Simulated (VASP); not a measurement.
A run of VASP 6.6.1 is set up as follows.

File INCAR:

```
PREC     = Accurate       # precision mode
ENCUT    = 400            # plane-wave cutoff, eV
EDIFF    = 1E-6           # SCF threshold, eV
ISMEAR   = 0              # smearing method
SIGMA    = 0.05           # smearing width, eV
LREAL    = False          # projectors in reciprocal space
LASPH    = True           # aspherical terms in the spheres
NELM     = 120            # most SCF steps
ALGO     = Normal         # electronic algorithm
ISIF     = 2              # what is computed and relaxed
LWAVE    = False          # write WAVECAR
LCHARG   = False          # write CHGCAR
LDIPOL   = True         
IDIPOL   = 3            
DIPOL    = 0.5 0.5 0.381
GGA      = PE             # functional
IVDW     = 12             # dispersion correction
NBANDS   = 31             # bands
GGA_COMPAT= False        
NELMDL   = -8
```

File KPOINTS:

```
regular mesh
0
Gamma
  9 9 1
```

Contents of POSCAR:

```
PtSe2
1.0
    3.7062873805      0.0000000000      0.0000000000
   -1.8531436902      3.2097390252      0.0000000000
    0.0000000000      0.0000000000     22.7998505344
Pt Se
2 4
Direct
    0.0000000000      0.0000000000      0.2554824921
    1.0000000000      1.0000000000      0.5067966513
    0.3333333333      0.6666666667      0.3135952693
    0.6666666667      0.3333333333      0.1973697149
    0.6666666667      0.3333333333      0.5649094285
    0.3333333333      0.6666666667      0.4486838741
```

Potentials or basis: VASP PAW PBE potentials, release 64 (Pt, Se).

Run with:

```console
$ cat potpaw_PBE.64/Pt/POTCAR potpaw_PBE.64/Se/POTCAR > POTCAR
$ mpirun -np 1 vasp_std > vasp.out
```

(1) What does it give for the dispersion energy per atom?

(2) Estimate the largest force.

## Answers

(1) -0.357 eV.

(2) 0.452 eV/Å.

The PBE+D3(BJ) single point behind this (6 atoms in its input) took 1.8 min of wall time on one MPI rank of Intel Xeon 8481C. The host was shared with other jobs, which can slow a run.
